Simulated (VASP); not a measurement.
# V (P6/mmm) in VASP: further runs, part 2 of 3

VASP 6.6.1. The steps go on from the part before.

### 3 Relaxation of shape and atoms at fixed volume, PBE

This run uses another cell than the first one, of 10.39 Å³/atom.

Contents of INCAR:

```
SYSTEM = V
PREC = Accurate
ENCUT = 600
EDIFF = 1E-7
ISMEAR = -1
SIGMA = 0.08
LREAL = .False.
LASPH = .True.
NELM = 80
ALGO = Normal
ISIF = 4
LWAVE = .False.
LCHARG = .False.
GGA = PE
IBRION = 2
NSW = 50
EDIFFG = -0.005
```

Contents of KPOINTS:

```
Automatic mesh
0
Gamma
  8 8 12
  0 0 0
```

Contents of POSCAR:

```
V
1.0
    4.0629918132      0.0000000000      0.0000000000
   -2.0314959066      3.5186541256      0.0000000000
    0.0000000000      0.0000000000      2.1806359002
V
3
Direct
    0.0000000000      0.0000000000      0.0000000000
    0.3333333333      0.6666666667      0.5000000000
    0.6666666667      0.3333333333      0.5000000000
```

Potentials or basis: VASP PAW PBE potentials, release 64 (V_sv).

Run with:

```bash
> cat potpaw_PBE.64/V_sv/POTCAR > POTCAR
> mpirun -np 1 vasp_std > vasp.out
```

OUTCAR:

```text
SYSTEM = V
   PREC = Accurate
   ENCUT = 600
   EDIFF = 1E-7
   ISMEAR = -1
   LREAL = .False.
   LASPH = .True.
   NELM = 80
   ISIF = 4
   GGA = PE
   IBRION = 2
   NSW = 50
   EDIFFG = -0.005

 ion  position               nearest neighbor table
   1  0.000  0.000  0.000-   2 2.59   3 2.59   2 2.59   3 2.59   3 2.59   3 2.59   2 2.59   2 2.59
                             3 2.59   3 2.59   2 2.59   2 2.59
   2  0.333  0.667  0.500-   3 2.35   3 2.35   3 2.35   1 2.59   1 2.59   1 2.59   1 2.59   1 2.59
                             1 2.59
   3  0.667  0.333  0.500-   2 2.35   2 2.35   2 2.35   1 2.59   1 2.59   1 2.59   1 2.59   1 2.59
                             1 2.59

  LATTYP: Found a hexagonal cell.
 ALAT       =     4.0629918132
 C/A-ratio  =     0.5367069392

  Lattice vectors:

 A1 = (   4.0629918132,   0.0000000000,   0.0000000000)
 A2 = (  -2.0314959066,   3.5186541256,   0.0000000000)
 A3 = (   0.0000000000,   0.0000000000,   2.1806359002)

Analysis of symmetry for initial positions (statically):
=====================================================================
 Subroutine PRICEL returns:
 Original cell was already a primitive cell.

 Routine SETGRP: Setting up the symmetry group for a
 hexagonal supercell.

 Subroutine GETGRP returns: Found 24 space group operations
 (whereof 24 operations were pure point group operations)
 out of a pool of 24 trial point group operations.

The static configuration has the point symmetry D_6h.

Analysis of symmetry for dynamics (positions and initial velocities):
=====================================================================
 Subroutine PRICEL returns:
 Original cell was already a primitive cell.

 Routine SETGRP: Setting up the symmetry group for a
 hexagonal supercell.

 Subroutine GETGRP returns: Found 24 space group operations
 (whereof 24 operations were pure point group operations)
 out of a pool of 24 trial point group operations.

The dynamic configuration has the point symmetry D_6h.

 Subroutine INISYM returns: Found 24 space group operations
 (whereof 24 operations are pure point group operations),
 and found     1 'primitive' translations

----------------------------------------------------------------------------------------

                                     Primitive cell

  volume of cell :      31.1749

  direct lattice vectors                    reciprocal lattice vectors
     4.062991813  0.000000000  0.000000000     0.246124050  0.142099786  0.000000000
    -2.031495907  3.518654126  0.000000000     0.000000000  0.284199573  0.000000000
     0.000000000  0.000000000  2.180635900     0.000000000  0.000000000  0.458581829

  length of vectors
     4.062991813  4.062991813  2.180635900     0.284199573  0.284199573  0.458581829

  position of ions in fractional coordinates (direct lattice)
     0.000000000  0.000000000  0.000000000
     0.333333333  0.666666667  0.500000000
     0.666666667  0.333333333  0.500000000

  ion indices of the primitive-cell ions
   primitive index   ion index
                 1           1
                 2           2
                 3           3

----------------------------------------------------------------------------------------
[... 50 lines left out ...]
  0.375000 -0.000000  0.166667     12.000000
 [... further k-points ...]
   k-points           NKPTS =     70   k-points in BZ     NKDIM =     70   number of bands    NBANDS=     23
   number of dos      NEDOS =    301   number of ions     NIONS =      3
   total plane-waves  NPLWV =  18432
   dimension x,y,z NGX =    32 NGY =   32 NGZ =   18
   dimension x,y,z NGXF=    64 NGYF=   64 NGZF=   36
   ions per type =               3
   NGX,Y,Z   is equivalent  to a cutoff of  13.09, 13.09, 13.72 a.u.
   NGXF,Y,Z  is equivalent  to a cutoff of  26.19, 26.19, 27.45 a.u.
 SYSTEM =  V
   PREC   = accura    normal or accurate (medium, high low for compatibility)
   ISTART =      0    job   : 0-new  1-cont  2-samecut
   ICHARG =      2    charge: 1-file 2-atom 10-const
   ISPIN  =      1    spin polarized calculation?
   LNONCOLLINEAR =      F non collinear calculations
   LSORBIT =      F    spin-orbit coupling
   LASPH  =      T    aspherical Exc in radial PAW
   ENCUT  =  600.0 eV  44.10 Ry    6.64 a.u.   8.11  8.11  4.36*2*pi/ulx,y,z
   NELM   =     80;   NELMIN=  2; NELMDL= -5     # of ELM steps
   EDIFF  = 0.1E-06   stopping-criterion for ELM
   LREAL  =      F    real-space projection
   EDIFFG = -.5E-02   stopping-criterion for IOM
   NSW    =     50    number of steps for IOM
   IBRION =      2    ionic relax: 0-MD 1-quasi-New 2-CG
   NFREE  =      1    steps in history (QN), initial steepest desc. (CG)
   ISIF   =      4    stress and relaxation
   ISYM   =      2    0-nonsym 1-usesym 2-fastsym
   POTIM  = 0.5000    time-step for ionic-motion
   TEBEG  =    0.0;   TEEND  =   0.0 temperature during run
   PSTRESS=    0.0 pullay stress
   NELECT =      39.0000    total number of electrons
   NUPDOWN=      -1.0000    fix difference up-down
   EMIN   =  10.00;   EMAX   =-10.00  energy-range for DOS
   EFERMI =   0.00;   METHOD = LEGACY
   ISMEAR =    -1;   SIGMA  =   0.08  broadening in eV -4-tet -1-fermi 0-gaus
   EFERMI_NEDOS =   21; number of points for ismear=-14 and -15
   IALGO  =     38    algorithm
   IMIX   =      4    mixing-type and parameters
     AMIX     =   0.40;   BMIX     =  1.00
     AMIX_MAG =   1.60;   BMIX_MAG =  1.00
  volume/ion in A,a.u.               =      10.39        70.13
  Fermi-wavevector in a.u.,A,eV,Ry     =   1.763983  3.333445 42.336393  3.111637
  Thomas-Fermi vector in A             =   2.832051
   LORBIT       =      0    0 simple, 1 ext, 2 COOP (PROOUT), +10 PAW based schemes
   GGA     = PE    functional components
   LHFCALC =     F    Hartree Fock is set to
   AEXX    =    0.0000 exact exchange contribution
   IVDW    =     0    specifies the selected vdW correction
   LEPSILON=     F    determine dielectric tensor
   LRPA    =     F    only Hartree local field effects (RPA)
 conjugate gradient relaxation of ions
 non-spin polarized calculation
  energy-cutoff  :      600.00
  volume of cell :       31.17
 maximum number of plane-waves:      1053
   NGX = 17   NGY = 17   NGZ =  9

--------------------------------------- Ionic step        1  -------------------------------------------

 number of electron      39.0000006 magnetization

 Free energy of the ion-electron system (eV)
  ---------------------------------------------------
  ext. energy  EPLUGINS =         0.00000000
  ---------------------------------------------------
  free energy    TOTEN  =       -24.58311200 eV

  energy without entropy =      -24.52134691  energy(sigma->0) =      -24.55222945

------------------------ aborting loop because EDIFF is reached ----------------------------------------

  FORCE on cell =-STRESS in cart. coord.  units (eV):
  Direction    XX          YY          ZZ          XY          YZ          ZX
  --------------------------------------------------------------------------------------
  -------------------------------------------------------------------------------------
  Total       15.5254120     15.5254120     16.6678995      0.0000000     -0.0000000      0.0000000
  in kB      797.8992048    797.8992048    856.6151900      0.0000000     -0.0000000      0.0000000
  external PRESSURE =     817.4711998 kB  Pullay stress =       0.0000000 kB
[... 61 lines left out ...]
--------------------------------------- Ionic step        3  -------------------------------------------

 number of electron      39.0000013 magnetization

 Free energy of the ion-electron system (eV)
  ---------------------------------------------------
  ext. energy  EPLUGINS =         0.00000000
  ---------------------------------------------------
  free energy    TOTEN  =       -24.58797766 eV

  energy without entropy =      -24.52750855  energy(sigma->0) =      -24.55774310

 E-fermi :  13.5715     XC(G=0): -14.3610

 val. band max:       13.5701232985   @ k =   0.2500   0.2500   0.0000
 cond. band min:      13.5792799731   @ k =   0.1250   0.1250   0.0000
 fundamental gap:      0.0091566746
 Fermi energy:        13.5714691457

 k-point     1 :       0.0000    0.0000    0.0000
  band No.  band energies     occupation
      1     -50.3187      2.00000
      2     -49.8490      2.00000
      3     -49.7910      2.00000
      4     -24.4459      2.00000
      5     -24.4459      2.00000
      6     -24.1558      2.00000
[... 613 lines left out ...]
     22      14.9987      0.00000
     23      15.3251      0.00000

 [... further k-points ...]

------------------------ aborting loop because EDIFF is reached ----------------------------------------

  FORCE on cell =-STRESS in cart. coord.  units (eV):
  Direction    XX          YY          ZZ          XY          YZ          ZX
  --------------------------------------------------------------------------------------
  -------------------------------------------------------------------------------------
  Total       15.8608645     15.8608645     15.8563027      0.0000000      0.0000000      0.0000000
  in kB      815.1391506    815.1391506    814.9047078      0.0000000      0.0000000      0.0000000
  external PRESSURE =     815.0610030 kB  Pullay stress =       0.0000000 kB
[... 18 lines left out ...]
  FREE ENERGIE OF THE ION-ELECTRON SYSTEM (eV)
  ---------------------------------------------------
  free  energy   TOTEN  =       -24.5879776566 eV

  energy  without entropy=      -24.5275085513  energy(sigma->0) =      -24.55774310

 reached required accuracy - stopping structural energy minimisation
```

OSZICAR:

```text
N       E                     dE             d eps       ncg     rms          rms(c)
DAV:   1     0.571156733160E+03    0.57116E+03   -0.24388E+04  3220   0.226E+03
[... 27 lines left out ...]
DAV:   1    -0.245981455706E+02   -0.11142E-01   -0.39265E-01  3283   0.863E+00    0.690E-01
DAV:   2    -0.245902309974E+02    0.79146E-02   -0.16107E-02  3466   0.157E+00    0.367E-01
DAV:   3    -0.245900078722E+02    0.22313E-03   -0.23840E-02  4172   0.174E+00    0.456E-01
DAV:   4    -0.245879899754E+02    0.20179E-02   -0.16261E-02  4280   0.141E+00    0.491E-02
DAV:   5    -0.245879802206E+02    0.97549E-05   -0.28201E-04  3573   0.213E-01    0.187E-02
DAV:   6    -0.245879778092E+02    0.24114E-05   -0.22068E-05  4513   0.518E-02    0.702E-03
DAV:   7    -0.245879776264E+02    0.18282E-06   -0.18765E-06  4029   0.166E-02    0.377E-03
DAV:   8    -0.245879776566E+02   -0.30254E-07   -0.12926E-07  2116   0.538E-03
   3 F= -.24587978E+02 E0= -.24557743E+02  d E =-.486565E-02
```

Wall time 58 s (1 thread of Intel Xeon 6975P-C (Granite Rapids), shared host); peak memory 0.18 GiB.

Results:

```yaml
Free_energy: -24.5880 eV
Energy_gained_by_relaxing: 1.6 meV/atom
Ionic_steps: 3
Pressure_after_relaxing: 81.5 GPa
Band_gap_on_the_k_mesh: zero (an odd number of electrons rules out a gap without spin polarisation)
```

Step by step:
| step | energy change (eV) | largest force (eV/Å) | pressure (GPa) | volume (Å³) |
| --- | --- | --- | --- | --- |
| 1 | 0.0000 | 0.0000 | 81.75 | 31.17 |
| 2 | -0.0039 | 0.0000 | 81.44 | 31.17 |
| 3 | -0.0049 | 0.0000 | 81.51 | 31.17 |

Final structure:
```
V
1.0
     4.04584    0.00000    0.00000
    -2.02292    3.50380    0.00000
     0.00000    0.00000    2.19916
V
3
Cartesian
  -2.0229 3.5038 2.1992
  0.0000 2.3359 1.0996
  2.0229 1.1679 1.0996
```

Levels at points of the mesh, in eV from the Fermi level:
```csv
k point,band 15,band 16,band 17,band 18,band 19,band 20,band 21,band 22,band 23
"(0.00, 0.00, 0.00)",-1.59,-1.59,-1.59,-1.59,-1.47,-1.10,0.57,0.57,2.98
"(0.50, 0.00, 0.00)",-3.96,-2.18,-2.03,-1.83,-1.27,-1.08,1.89,2.09,3.12
"(0.00, 0.00, 0.50)",-3.41,-3.41,-1.67,-0.71,-0.20,-0.20,1.18,1.18,3.46
"(0.50, 0.00, 0.50)",-3.52,-2.89,-1.52,-1.03,-0.77,0.88,0.94,2.34,2.52
```

[end of part 2 of 3]
